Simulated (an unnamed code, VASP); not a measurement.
## Two plane-wave programs on Al2Ga3P5

```
Al Ga P
1.0
    -1.94853    1.94853   13.74154
     1.94853   -1.94853   13.74154
     1.94853    1.94853  -13.74154
Al Ga P
2 3 5
Direct
  0.69999 0.69999 0.00000
  0.30001 0.30001 0.00000
  0.90003 0.90003 0.00000
  0.50000 0.50000 0.00000
  0.09997 0.09997 0.00000
  0.25000 0.75000 0.50000
  0.84979 0.34979 0.50000
  0.45002 0.95002 0.50000
  0.04998 0.54998 0.50000
  0.65021 0.15021 0.50000
```

Alike in both runs: functional PBE; k mesh 6 × 6 × 6; occupations gaussian, width 0.1 eV; no spin polarisation.

The unnamed code relaxed the structure, and its values are those at the end. VASP's run is a single point on that final structure, the one shown.

```csv
,VASP,unnamed code
version,VASP 6.6.1,unnamed code
potentials or method,"VASP PAW PBE potentials, release 64 (Al, Ga_d, P)","scalar-relativistic, plane waves, PAW"
plane-wave cutoff (eV),520,420
valence electrons in the cell,70,70
```

|  | VASP | unnamed code | unnamed code less VASP |
| --- | --- | --- | --- |
| gap on the k mesh at the Fermi level (eV) | 1.57 | 1.57 | +0.001 |
| least direct gap on the mesh (eV) | 1.57 | 1.57 | +0.001 |
| pressure (GPa) | 0.0 | 0.0 | +0.05 |

The functional is the same, so the differences come from potentials, cutoffs and numerics.

How long it took:

|  | unnamed code | VASP |
| --- | --- | --- |
| wall time | 72 s | not given |
| run on | 4 threads | 1 core |
| processor | AMD EPYC (Zen 3) | Intel Xeon 6975P-C (Granite Rapids) |
| launch command | `dft run input.yaml --threads 4 --pin off --max-ram 8192MiB --backend cpu --events-out ev --progress --plain --runs-dir out` | `mpirun -np 1 vasp_std > vasp.out` |

Each time is that of a single run on a shared host, so it is rough. The unnamed code's time covers its whole relaxation, of 5 steps. The unnamed code was a development build. These times show the scale of the cost.
